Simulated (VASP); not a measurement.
Wanted: the native input for a VASP 6.6.1 run.

- Task: single point
- Functional: PBE
- Potentials or basis: VASP PAW PBE potentials, release 64 (Cd, Te)
- Cutoff: 500 eV
- k mesh: 6 × 6 × 6
- Occupations: fermi-dirac, width 0.01 eV
- Spin: no spin polarisation
- Dipole correction: no
- Further INCAR settings: ALGO = Normal; EDIFF = 1e-06; NBANDS = 16

The structure of CdTe lies in POSCAR:

```
CdTe
1.0
    0.0000000000      3.3090598856      3.3090598856
    3.3090598856      0.0000000000      3.3090598856
    3.3090598856      3.3090598856      0.0000000000
Cd Te
1 1
Direct
    0.0000000000      0.0000000000      0.0000000000
    0.2500000000      0.2500000000      0.2500000000
```

One way to write it, as run:

INCAR

```
SYSTEM = CdTe
ALGO = Normal
EDIFF = 1E-6
ENCUT = 500
GGA = PE
GGA_COMPAT = .FALSE.
ISIF = 2
ISMEAR = -1
LASPH = .TRUE.
LCHARG = .FALSE.
LREAL = .FALSE.
LWAVE = .FALSE.
NBANDS = 16
NELM = 120
PREC = Accurate
SIGMA = 0.01
```

KPOINTS

```
k-points
0
G
  6 6 6
  0 0 0
```

Potentials or basis: VASP PAW PBE potentials, release 64 (Cd, Te).

Command:

```bash
$ cat potpaw_PBE.64/Cd/POTCAR potpaw_PBE.64/Te/POTCAR > POTCAR
$ mpirun -np 1 vasp_std > vasp.out
```

It gave:

The pressure is 0.1 GPa and the band gap on the k mesh is 0.58 eV.

Caveat: semilocal functionals underestimate gaps, and a narrow one can read as zero; spin-orbit coupling is left out, which moves the levels of the heavy elements.

Run time: 17 s on 1 thread of Intel Xeon 8481C (shared host), peak memory 0.21 GiB.
